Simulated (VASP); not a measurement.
A run of VASP 6.6.1 is set up as follows.

The input INCAR:

```
SYSTEM = Rb
  ALGO = Normal
  EDIFF = 1E-6
  ENCUT = 400
  GGA = PE
  GGA_COMPAT = .FALSE.
  ISIF = 2
  ISMEAR = 0
  LASPH = .TRUE.
  LCHARG = .FALSE.
  LREAL = .FALSE.
  LWAVE = .FALSE.
  NBANDS = 16
  NELM = 120
  PREC = Accurate
  SIGMA = 0.1
```

KPOINTS

```
k-points
0
G
  4 4 4
  0 0 0
```

The input POSCAR:

```
Rb
1.0
    0.0000000000      5.4101220000      5.4101220000
    5.4101220000      0.0000000000      5.4101220000
    5.4101220000      5.4101220000      0.0000000000
Rb
2
Direct
    0.7500000000      0.7500000000      0.7500000000
    0.2500000000      0.2500000000      0.2500000000
```

Potentials or basis: VASP PAW PBE potentials, release 64 (Rb_sv).

Launch:

```bash
$ cat potpaw_PBE.64/Rb_sv/POTCAR > POTCAR
$ mpirun -np 1 vasp_std > vasp.out
```

Question: Estimate the pressure.

Answer: -0.4 GPa.

Question: Estimate the band gap on the k mesh.

Answer: Zero (bands 9 and 10 overlap by 0.47 eV).

Time and hardware: the PBE single point behind this (2 atoms in its input) took 24 s on one MPI rank of Intel Xeon Platinum 8559C (Emerald Rapids). The host was shared, so the time is rough.
